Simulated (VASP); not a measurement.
Set up this calculation in VASP 6.6.1, as the native input.

```
Task                   : single point
Functional             : PBE
Potentials or basis    : VASP PAW PBE potentials, release 64 (La, N)
Cutoff                 : 520 eV
k mesh                 : 4 × 4 × 4
Occupations            : gaussian, width 0.1 eV
Spin                   : no spin polarisation
Dipole correction      : no
Further INCAR settings : ALGO = Normal; EDIFF = 1e-07; NBANDS = 30
```

The structure of La3N2 lies in POSCAR:

```
La3N2
1.0
    6.2650099754     -1.8439484066     -0.1616670259
    6.2650099754      1.8439484066     -0.1616670259
   -2.1907888943      0.0000000000      4.9179145540
La N
3 2
Direct
    0.2170640645      0.4220574760      0.3196902129
    0.5779425240      0.7829359355      0.6803097871
    0.8960448339      0.1039551661      0.0000000000
    0.5671848054      0.7723579793      0.1698287548
    0.2276420207      0.4328151946      0.8301712452
```

The input as run:

INCAR

```
SYSTEM = La3N2
PREC = Accurate
ENCUT = 520
EDIFF = 1E-7
ISMEAR = 0
SIGMA = 0.1
LREAL = .FALSE.
LASPH = .TRUE.
NELM = 80
ALGO = Normal
ISIF = 2
LWAVE = .FALSE.
LCHARG = .FALSE.
GGA = PE
NBANDS = 30
```

KPOINTS

```
Automatic mesh
0
G
  4 4 4
  0 0 0
```

Potentials or basis: VASP PAW PBE potentials, release 64 (La, N).

The run is started by

```bash
$ cat potpaw_PBE.64/La/POTCAR potpaw_PBE.64/N/POTCAR > POTCAR
$ mpirun -np 1 vasp_std > vasp.out
```

Results of the run:

The pressure is -0.2 GPa. The largest force is 0.014 eV/Å. The band gap on the k mesh is zero (an odd number of electrons rules out a gap without spin polarisation).

Caveat: the k points lie up to 0.45 Å⁻¹ apart, too coarse for converged energies and pressures of a metal; spin-orbit coupling is left out, which moves the levels of the heavy elements.

Run time: 3.4 min on 1 thread of Intel(R) Xeon(R) Platinum 8488C (Sapphire Rapids) (shared host), peak memory 0.35 GiB.
